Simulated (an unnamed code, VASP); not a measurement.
# One calculation of BP, two programs

The input INCAR:

```
SYSTEM = BP
PREC = Accurate ; ENCUT = 500
EDIFF = 1E-6 ; ISMEAR = -1
SIGMA = 0.02 ; LREAL = .False.
LASPH = .True. ; NELM = 120
ALGO = Normal ; ISIF = 2
LWAVE = .False. ; LCHARG = .True.
GGA = PE ; LELF = .True.
LVHAR = .True. ; NBANDS = 11
GGA_COMPAT = .False.
```

Contents of KPOINTS:

```
regular mesh
0
Gamma
  5 5 5
  0 0 0
```

Contents of POSCAR:

```
BP
1.0
    0.0000000000      2.1554244777      2.1554244777
    2.1554244777      0.0000000000      2.1554244777
    2.1554244777      2.1554244777      0.0000000000
B P
1 1
Direct
    0.0000000000      0.0000000000      0.0000000000
    0.5000000000      0.5000000000      0.5000000000
```

Input for the unnamed code:

```yaml
crystal:
  lattice:
    - [0.0, 2.1554244777, 2.1554244777]
    - [2.1554244777, 0.0, 2.1554244777]
    - [2.1554244777, 2.1554244777, 0.0]
  atoms:
    - { symbol: B, position: [0.0, 0.0, 0.0] }
    - { symbol: P, position: [0.5, 0.5, 0.5] }
kpoints:
  mp_grid: { grid: [5, 5, 5] }
hamiltonian:
  xc: pbe
scf:
  occupations: { method: fermi_dirac, width: 0.02 }
  n_extra_bands: 4
output:
  forces: true
  stress: true
  eigenvalues: true
```

Alike in both runs: task single point; functional PBE; k mesh 5 × 5 × 5; occupations fermi-dirac, width 0.02 eV; no spin polarisation.

|  | VASP | unnamed code |
| --- | --- | --- |
| version | VASP 6.6.1 | unnamed code |
| potentials or method | VASP PAW PBE potentials, release 64 (B, P) | plane waves |
| plane-wave cutoff (eV) | 500 | 420 |
| valence electrons in the cell | 8 | 8 |

```tsv
	VASP	unnamed code	unnamed code less VASP
pressure (GPa)	4.6	4.9	+0.26
```

The k mesh is coarse, so the values compare programs but aren't converged.

Time and hardware:

- unnamed code: 0.33 s of wall time on 4 threads (processor not recorded), started by `dft run input.yaml --threads 4 --pin off --max-ram 3686MiB --backend cpu --events-out ev --progress --plain --runs-dir out`.

Each time is that of a single run on a host shared with other jobs, which can slow it. A run may also have computed things that aren't shown. The unnamed code was a development build. These times show the scale of the cost.
